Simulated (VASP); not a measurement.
# AlAs (F-43m) in VASP: further runs

Aim: see how the results for AlAs move with the level of theory and the settings. Levels: PBE, revPBE. Tasks: single point, relaxation of cell and atoms.

All numbers are computed with VASP 6.6.1; they aren't measurements. Logs are shortened: lines on timing, memory, paths and dates and some standing lists are left out, and cuts for length are marked.

## (1) The cell of the first run

It takes space group F-43m (No. 216, cubic). Conventional cell: a = 5.661 Å, b = 5.661 Å, c = 5.661 Å, α = 90.00°, β = 90.00°, γ = 90.00°. Within 3.2 Å of As (site symmetry -43m) lie 4 Al at 2.45 Å. Al (site symmetry -43m) has 4 As at 2.45 Å within 3.2 Å.

## (2) Single point, PBE

Contents of INCAR:

```
SYSTEM = AlAs
PREC     = Accurate       ! precision mode
ENCUT    = 500            ! plane-wave cutoff, eV
EDIFF    = 1E-6           ! SCF threshold, eV
ISMEAR   = 0              ! smearing method
SIGMA    = 0.013000000000000001 ! smearing width, eV
LREAL    = .False.        ! projectors in reciprocal space
LASPH    = .True.         ! aspherical terms in the spheres
NELM     = 120            ! most SCF steps
ALGO     = Normal         ! electronic algorithm
ISIF     = 2              ! what is computed and relaxed
LWAVE    = .False.        ! write WAVECAR
LCHARG   = .True.         ! write CHGCAR
GGA      = PE             ! functional
LELF     = .True.         ! ELF
LVHAR    = .True.       
NBANDS   = 11             ! bands
GGA_COMPAT= .False.
```

Contents of KPOINTS:

```
Automatic mesh
0
Gamma
  8 8 8
  0 0 0
```

Contents of POSCAR:

```
AlAs
1.0
    0.0000000000      2.8304000000      2.8304000000
    2.8304000000      0.0000000000      2.8304000000
    2.8304000000      2.8304000000      0.0000000000
As Al
1 1
Direct
    0.7500000000      0.7500000000      0.7500000000
    0.0000000000      0.0000000000      0.0000000000
```

Potentials or basis: VASP PAW PBE potentials, release 64 (As, Al).

Launch:

```console
$ cat potpaw_PBE.64/As/POTCAR potpaw_PBE.64/Al/POTCAR > POTCAR
$ mpirun -np 1 vasp_std > vasp.out
```

OUTCAR:

```text
SYSTEM = AlAs
   PREC = Accurate
   ENCUT = 500
   EDIFF = 1E-6
   ISMEAR = 0
   LREAL = .False.
   LASPH = .True.
   NELM = 120
   ISIF = 2
   GGA = PE

 ion  position               nearest neighbor table
   1  0.750  0.750  0.750-   2 2.45   2 2.45   2 2.45   2 2.45
   2  0.000  0.000  0.000-   1 2.45   1 2.45   1 2.45   1 2.45

  LATTYP: Found a face centered cubic cell.
 ALAT       =     5.6608000000

  Lattice vectors:

 A1 = (   0.0000000000,   2.8304000000,   2.8304000000)
 A2 = (   2.8304000000,   0.0000000000,   2.8304000000)
 A3 = (   2.8304000000,   2.8304000000,   0.0000000000)

Analysis of symmetry for initial positions (statically):
=====================================================================
 Subroutine PRICEL returns:
 Original cell was already a primitive cell.

 Routine SETGRP: Setting up the symmetry group for a
 face centered cubic supercell.

 Subroutine GETGRP returns: Found 24 space group operations
 (whereof 24 operations were pure point group operations)
 out of a pool of 48 trial point group operations.

The static configuration has the point symmetry T_d .

Analysis of symmetry for dynamics (positions and initial velocities):
=====================================================================
 Subroutine PRICEL returns:
 Original cell was already a primitive cell.

 Routine SETGRP: Setting up the symmetry group for a
 face centered cubic supercell.

 Subroutine GETGRP returns: Found 24 space group operations
 (whereof 24 operations were pure point group operations)
 out of a pool of 48 trial point group operations.

The dynamic configuration has the point symmetry T_d .

 Subroutine INISYM returns: Found 24 space group operations
 (whereof 24 operations are pure point group operations),
 and found     1 'primitive' translations

----------------------------------------------------------------------------------------

                                     Primitive cell

  volume of cell :      45.3496

  direct lattice vectors                    reciprocal lattice vectors
     0.000000000  2.830400000  2.830400000    -0.176653477  0.176653477  0.176653477
     2.830400000  0.000000000  2.830400000     0.176653477 -0.176653477  0.176653477
     2.830400000  2.830400000  0.000000000     0.176653477  0.176653477 -0.176653477

  length of vectors
     4.002790067  4.002790067  4.002790067     0.305972797  0.305972797  0.305972797

  position of ions in fractional coordinates (direct lattice)
     0.750000000  0.750000000  0.750000000
     0.000000000  0.000000000  0.000000000

  ion indices of the primitive-cell ions
   primitive index   ion index
                 1           1
                 2           2

----------------------------------------------------------------------------------------

 KPOINTS: Automatic mesh

Automatic generation of k-mesh.
 Grid dimensions read from file:
 generate k-points for:    8    8    8

 Generating k-lattice:

  Cartesian coordinates                     Fractional coordinates (reciprocal lattice)
    -0.022081685  0.022081685  0.022081685     0.125000000  0.000000000  0.000000000
     0.022081685 -0.022081685  0.022081685     0.000000000  0.125000000  0.000000000
     0.022081685  0.022081685 -0.022081685     0.000000000  0.000000000  0.125000000

  Length of vectors
     0.038246600  0.038246600  0.038246600

  Shift w.r.t. Gamma in fractional coordinates (k-lattice)
     0.000000000  0.000000000  0.000000000

 Subroutine IBZKPT returns following result:
 ===========================================

 Found     29 irreducible k-points:

 Following reciprocal coordinates:
            Coordinates               Weight
  0.000000  0.000000  0.000000      1.000000
  0.125000  0.000000  0.000000      8.000000
  0.250000  0.000000  0.000000      8.000000
  0.375000  0.000000  0.000000      8.000000
  0.500000  0.000000  0.000000      4.000000
  0.125000  0.125000  0.000000      6.000000
[... 16 lines left out ...]
  0.500000  0.250000  0.125000     48.000000
 -0.375000  0.250000  0.125000     24.000000
 [... further k-points ...]
   k-points           NKPTS =     29   k-points in BZ     NKDIM =     29   number of bands    NBANDS=     11
   number of dos      NEDOS =    301   number of ions     NIONS =      2
   total plane-waves  NPLWV =  27000
   dimension x,y,z NGX =    30 NGY =   30 NGZ =   30
   dimension x,y,z NGXF=    60 NGYF=   60 NGZF=   60
   ions per type =               1   1
   NGX,Y,Z   is equivalent  to a cutoff of  12.46, 12.46, 12.46 a.u.
   NGXF,Y,Z  is equivalent  to a cutoff of  24.92, 24.92, 24.92 a.u.
 SYSTEM =  AlAs
   PREC   = accura    normal or accurate (medium, high low for compatibility)
   ISTART =      0    job   : 0-new  1-cont  2-samecut
   ICHARG =      2    charge: 1-file 2-atom 10-const
   ISPIN  =      1    spin polarized calculation?
   LNONCOLLINEAR =      F non collinear calculations
   LSORBIT =      F    spin-orbit coupling
[... 32 lines left out ...]
   LEPSILON=     F    determine dielectric tensor
   LRPA    =     F    only Hartree local field effects (RPA)
 non-spin polarized calculation
 Gauss-broadening in eV      SIGMA  =   0.01
  energy-cutoff  :      500.00
  volume of cell :       45.35
 maximum number of plane-waves:      1174
 NGX is ok and might be reduce to    30
   NGX = 15   NGY = 15   NGZ = 15

 number of electron       8.0000000 magnetization

 Free energy of the ion-electron system (eV)
  ---------------------------------------------------
  ext. energy  EPLUGINS =         0.00000000
  ---------------------------------------------------
  free energy    TOTEN  =        -9.37337491 eV

  energy without entropy =       -9.37337491  energy(sigma->0) =       -9.37337491

 E-fermi :   3.9455     XC(G=0):  -9.0416

 val. band max:        3.8894435197   @ k =   0.0000   0.0000   0.0000
 cond. band min:       5.3241035171   @ k =   0.5000   0.5000   0.0000
 fundamental gap:      1.4346599974
 Fermi energy:         3.9455326330

 k-point     1 :       0.0000    0.0000    0.0000
  band No.  band energies     occupation
      1      -7.9754      2.00000
      2       3.8894      2.00000
      3       3.8894      2.00000
      4       3.8894      2.00000
      5       5.9506      0.00000
      6       8.1766      0.00000
      7       8.1766      0.00000
      8       8.1766      0.00000
      9      12.7603      0.00000
     10      12.9008      0.00000
     11      12.9008      0.00000

 k-point     2 :       0.1250    0.0000    0.0000
  band No.  band energies     occupation
      1      -7.8224      2.00000
      2       2.4637      2.00000
      3       3.7282      2.00000
      4       3.7282      2.00000
      5       6.6911      0.00000
      6       8.4589      0.00000
      7       8.4589      0.00000
      8       8.5867      0.00000
      9      12.2983      0.00000
     10      12.2983      0.00000
     11      13.4803      0.00000

 k-point     3 :       0.2500    0.0000    0.0000
  band No.  band energies     occupation
      1      -7.3978      2.00000
      2       0.5041      2.00000
      3       3.4102      2.00000
      4       3.4102      2.00000
      5       6.5078      0.00000
      6       8.8006      0.00000
      7       8.8006      0.00000
      8      10.3450      0.00000
      9      12.1956      0.00000
     10      12.1956      0.00000
     11      13.2879      0.00000

 k-point     4 :       0.3750    0.0000    0.0000
  band No.  band energies     occupation
      1      -6.8482      2.00000
      2      -1.0460      2.00000
      3       3.1563      2.00000
      4       3.1563      2.00000
      5       6.1627      0.00000
      6       8.6860      0.00000
      7       8.6860      0.00000
      8      11.6050      0.00000
      9      13.4948      0.00000
     10      13.4948      0.00000
     11      13.6326      0.00000
[... 239 lines left out ...]
 k-point    22 :       0.3750    0.2500    0.1250
  band No.  band energies     occupation
      1      -7.0424      2.00000
      2       0.1261      2.00000
      3       1.9348      2.00000
      4       2.9129      2.00000
      5       7.4838      0.00000
      6       8.1694      0.00000
      7       9.1910      0.00000
      8      10.4191      0.00000
      9      12.0691      0.00000
     10      14.3330      0.00000
     11      15.9287      0.00000

 k-point    23 :       0.5000    0.2500    0.1250
  band No.  band energies     occupation
      1      -6.5475      2.00000
      2      -0.8906      2.00000
      3       1.3496      2.00000
      4       2.5306      2.00000
      5       7.5704      0.00000
      6       8.3514      0.00000
      7       9.6782      0.00000
      8      10.7572      0.00000
      9      13.2371      0.00000
     10      14.4454      0.00000
     11      16.0694      0.00000

 k-point    24 :      -0.3750    0.2500    0.1250
  band No.  band energies     occupation
      1      -6.2915      2.00000
      2      -1.3725      2.00000
      3       1.1989      2.00000
      4       2.3470      2.00000
      5       7.5594      0.00000
      6       8.1347      0.00000
      7      10.5704      0.00000
      8      11.5338      0.00000
      9      12.2501      0.00000
     10      14.9028      0.00000
     11      16.1901      0.00000

 [... further k-points ...]
[... 5 lines left out ...]
  --------------------------------------------------------------------------------------
  -------------------------------------------------------------------------------------
  Total        0.7846644      0.7846644      0.7846644      0.0000000      0.0000000     -0.0000000
  in kB       27.7217780     27.7217780     27.7217780      0.0000000      0.0000000     -0.0000000
  external PRESSURE =      27.7217780 kB  Pullay stress =       0.0000000 kB

 VOLUME and BASIS-vectors are now :
 -----------------------------------------------------------------------------
  energy-cutoff  :      500.00
  volume of cell :       45.35
      direct lattice vectors                 reciprocal lattice vectors
     0.000000000  2.830400000  2.830400000    -0.176653477  0.176653477  0.176653477
     2.830400000  0.000000000  2.830400000     0.176653477 -0.176653477  0.176653477
     2.830400000  2.830400000  0.000000000     0.176653477  0.176653477 -0.176653477

 POSITION                                       TOTAL-FORCE (eV/Angst)
 -----------------------------------------------------------------------------------
      4.24560      4.24560      4.24560        -0.000000     -0.000000     -0.000000
      0.00000      0.00000      0.00000         0.000000      0.000000      0.000000
 -----------------------------------------------------------------------------------
    total drift:                                0.000000      0.000000      0.000000

  FREE ENERGIE OF THE ION-ELECTRON SYSTEM (eV)
  ---------------------------------------------------
  free  energy   TOTEN  =        -9.3733749064 eV

  energy  without entropy=       -9.3733749064  energy(sigma->0) =       -9.37337491
```

It took 6.8 s on 1 thread of AMD EPYC 9R45 (Zen 5), shared host; peak memory 0.14 GiB.

What came out:

```yaml
Free_energy: -9.3734 eV
Pressure: 2.8 GPa
Band_gap_on_the_k_mesh: 1.43 eV (least direct gap 2.06 eV)
```

A k mesh can miss the band edges. As with any semilocal functional, this PBE gap is likely too small.

## (3) Single point, revPBE

This run uses another cell than the first one, of 23.87 Å³/atom.

Contents of INCAR:

```
PREC     = Accurate       # precision mode
ENCUT    = 500            # plane-wave cutoff, eV
EDIFF    = 1E-6           # SCF threshold, eV
ISMEAR   = -1             # smearing method
SIGMA    = 0.05           # smearing width, eV
LREAL    = False          # projectors in reciprocal space
LASPH    = True           # aspherical terms in the spheres
NELM     = 120            # most SCF steps
ALGO     = Normal         # electronic algorithm
ISIF     = 2              # what is computed and relaxed
LWAVE    = False          # write WAVECAR
LCHARG   = False          # write CHGCAR
GGA      = RE             # functional
NBANDS   = 11             # bands
GGA_COMPAT= False
```

Contents of KPOINTS:

```
regular mesh
0
Gamma
  8 8 8
```

Contents of POSCAR:

```
AlAs
1.0
    0.0000000000      2.8794672118      2.8794672118
    2.8794672118      0.0000000000      2.8794672118
    2.8794672118      2.8794672118      0.0000000000
As Al
1 1
Direct
    0.7500000000      0.7500000000      0.7500000000
    0.0000000000      0.0000000000      0.0000000000
```

Potentials or basis: VASP PAW PBE potentials, release 64 (As, Al).

Launch:

```console
$ cat potpaw_PBE.64/As/POTCAR potpaw_PBE.64/Al/POTCAR > POTCAR
$ mpirun -np 1 vasp_std > vasp.out
```

Run time: 6.9 s. Hardware: 1 thread of AMD EPYC 9R45 (Zen 5), shared host; peak memory 0.14 GiB.

Results (log left out):

* Free energy: -8.9067 eV
* Pressure: 0.1 GPa
* Band gap on the k mesh: 1.58 eV (least direct gap 1.76 eV)

Levels at points of the mesh, in eV from the valence-band top:
| k point | band 2 | band 3 | band 4 | band 5 | band 6 | band 7 |
| --- | --- | --- | --- | --- | --- | --- |
| (0.00, 0.00, 0.00) | 0.00 | 0.00 | 0.00 | 1.76 | 4.22 | 4.22 |
| (0.50, 0.00, 0.00) | -5.32 | -0.79 | -0.79 | 2.03 | 4.66 | 4.66 |
| (0.50, 0.50, 0.00) | -5.23 | -2.05 | -2.05 | 1.58 | 2.35 | 9.99 |

Caveat: the PAW data sets were made with another functional, which shifts forces and pressure a little. As with any semilocal functional, this revPBE gap is likely too small.

## (4) Relaxation of cell and atoms, revPBE

Contents of INCAR:

```
  PREC = Accurate
  ENCUT = 500
  EDIFF = 1E-7
  ISMEAR = -1
  SIGMA = 0.05
  LREAL = False
  LASPH = True
  NELM = 120
  ALGO = Normal
  ISIF = 3
  LWAVE = False
  LCHARG = False
  GGA = RE
  IBRION = 2
  NSW = 80
  EDIFFG = -0.02
  GGA_COMPAT = False
  NELMIN = 4
```

Contents of KPOINTS:

```
Automatic mesh
0
Gamma
  8 8 8
```

Contents of POSCAR:

```
AlAs
1.0
    0.0000000000      2.8304000000      2.8304000000
    2.8304000000      0.0000000000      2.8304000000
    2.8304000000      2.8304000000      0.0000000000
As Al
1 1
Direct
    0.7500000000      0.7500000000      0.7500000000
    0.0000000000      0.0000000000      0.0000000000
```

Launch:

```console
$ cat potpaw_PBE.64/As/POTCAR potpaw_PBE.64/Al/POTCAR > POTCAR
$ mpirun -np 1 vasp_std > vasp.out
```

Run time: 13 s. Hardware: 1 thread of AMD EPYC 9R45 (Zen 5), shared host; peak memory 0.14 GiB.

It converged, with:

```
Free energy                           : -8.9066 eV
Relaxed volume                        : 23.92 Å³/atom
Relaxed cell                          : a = 4.075 Å, b = 4.075 Å, c = 4.075 Å, α = 60.00°, β = 60.00°, γ = 60.00°
Space group after relaxing (to 0.1 Å) : F-43m (No. 216)
Energy gained by relaxing             : 14.4 meV/atom
Ionic steps                           : 3
Pressure after relaxing               : 0.0 GPa
Band gap on the k mesh                : 1.58 eV (least direct gap 1.74 eV)
```

Step by step:
```csv
step,energy change (eV),largest force (eV/Å),pressure (GPa),volume (Å³)
1,0.0000,0.0000,3.88,45.35
2,-0.0228,0.0000,-1.53,49.05
3,-0.0287,0.0000,0.01,47.83
```

Final structure:
```cif
data_structure
_symmetry_space_group_name_H-M 'P 1'
_symmetry_Int_Tables_number 1
_cell_length_a 4.0746
_cell_length_b 4.0746
_cell_length_c 4.0746
_cell_angle_alpha 60.000
_cell_angle_beta 60.000
_cell_angle_gamma 60.000
_cell_volume 47.83
loop_
_atom_site_label
_atom_site_type_symbol
_atom_site_fract_x
_atom_site_fract_y
_atom_site_fract_z
_atom_site_occupancy
As1 As 0.75000 0.75000 0.75000 1
Al1 Al 0.00000 0.00000 0.00000 1
```

Levels at points of the mesh, in eV from the valence-band top:
```csv
k point,band 2,band 3,band 4,band 5,band 6,band 7
"(0.00, 0.00, 0.00)",0.00,0.00,0.00,1.74,4.22,4.22
"(0.50, 0.00, 0.00)",-5.31,-0.79,-0.79,2.02,4.66,4.66
"(0.50, 0.50, 0.00)",-5.22,-2.05,-2.05,1.58,2.35,9.97
```

Caveat: the PAW data sets were made with another functional, which shifts forces and pressure a little. A hybrid or GW would open this gap; revPBE tends to underestimate it.

## (5) Single point, PBE

Contents of INCAR:

```
PREC     = Accurate       # precision mode
ENCUT    = 500            # plane-wave cutoff, eV
EDIFF    = 1E-6           # SCF threshold, eV
ISMEAR   = 0              # smearing method
SIGMA    = 0.013000000000000001 # smearing width, eV
LREAL    = False          # projectors in reciprocal space
LASPH    = True           # aspherical terms in the spheres
NELM     = 120            # most SCF steps
ALGO     = Normal         # electronic algorithm
ISIF     = 2              # what is computed and relaxed
LWAVE    = False          # write WAVECAR
LCHARG   = False          # write CHGCAR
GGA      = PE             # functional
NBANDS   = 11             # bands
GGA_COMPAT= False
```

KPOINTS is that of step 4.

POSCAR is that of step 4.

Launch:

```console
$ cat potpaw_PBE.64/As/POTCAR potpaw_PBE.64/Al/POTCAR > POTCAR
$ mpirun -np 1 vasp_std > vasp.out
```

Wall time 13 s (1 thread of Intel Xeon Platinum 8259CL at 2.50GHz (Skylake/Cascade Lake), shared host); peak memory 0.17 GiB.

It converged, with:

```
Free energy            : -9.3734 eV
Pressure               : 2.8 GPa
Band gap on the k mesh : 1.43 eV (least direct gap 2.06 eV)
```

Levels at points of the mesh, in eV from the valence-band top:
```csv
k point,band 2,band 3,band 4,band 5,band 6,band 7
"(0.00, 0.00, 0.00)",0.00,0.00,0.00,2.06,4.29,4.29
"(0.50, 0.00, 0.00)",-5.57,-0.83,-0.83,2.14,4.68,4.68
"(0.50, 0.50, 0.00)",-5.43,-2.17,-2.17,1.43,2.29,10.34
```

## (6) Single point, PBE

Contents of INCAR:

```
SYSTEM = AlAs
PREC = Accurate
ENCUT = 500
EDIFF = 1E-6
ISMEAR = 0
SIGMA = 0.015
LREAL = .False.
LASPH = .True.
NELM = 120
ALGO = Normal
ISIF = 2
LWAVE = .False.
LCHARG = .True.
GGA = PE
LELF = .True.
LVHAR = .True.
NBANDS = 11
GGA_COMPAT = .False.
```

Contents of KPOINTS:

```
Automatic mesh
0
Gamma
  8 8 8
  0 0 0
```

POSCAR is that of step 5.

Potentials or basis: VASP PAW PBE potentials, release 64 (As, Al).

Launch:

```console
$ cat potpaw_PBE.64/As/POTCAR potpaw_PBE.64/Al/POTCAR > POTCAR
$ mpirun -np 1 vasp_std > vasp.out
```

Run time: 14 s. Hardware: 1 thread of Intel Xeon Platinum 8259CL at 2.50GHz (Skylake/Cascade Lake), shared host; peak memory 0.17 GiB.

It converged, with:

| Item | Value |
| --- | --- |
| Free energy | -9.3734 eV |
| Pressure | 2.8 GPa |
| Band gap on the k mesh | 1.43 eV (least direct gap 2.06 eV) |

Levels at points of the mesh, in eV from the valence-band top:
| k point | band 2 | band 3 | band 4 | band 5 | band 6 | band 7 |
| --- | --- | --- | --- | --- | --- | --- |
| (0.00, 0.00, 0.00) | 0.00 | 0.00 | 0.00 | 2.06 | 4.29 | 4.29 |
| (0.50, 0.00, 0.00) | -5.57 | -0.83 | -0.83 | 2.14 | 4.68 | 4.68 |
| (0.50, 0.50, 0.00) | -5.43 | -2.17 | -2.17 | 1.43 | 2.29 | 10.34 |

A k mesh can miss the band edges. As with any semilocal functional, this PBE gap is likely too small.

## (7) Overview

| task | level | cell | smearing | gap on the mesh (eV) | pressure (GPa) |
| --- | --- | --- | --- | --- | --- |
| single point | PBE | a = 4.003 Å, angles 60.0°, 2 atoms | gaussian 0.013 eV | 1.43 | 2.8 |
| single point | revPBE | a = 4.072 Å, angles 60.0°, 2 atoms | fermi-dirac 0.05 eV | 1.58 | 0.1 |
| relaxation of cell and atoms | revPBE | relaxed from a = 4.003 Å, angles 60.0°, 2 atoms | fermi-dirac 0.05 eV | 1.58 | 0.0 |
| single point | PBE | a = 4.003 Å, angles 60.0°, 2 atoms | gaussian 0.015 eV | 1.43 | 2.8 |

Alike in all rows: potentials or basis VASP PAW PBE potentials, release 64 (As, Al); no spin polarisation; k mesh 8 × 8 × 8; cutoff (eV) 500.

Caveats: the PAW data sets were made with another functional, which shifts forces and pressure a little (at least some runs).

Absolute energies hang on the potentials; compare differences alone.
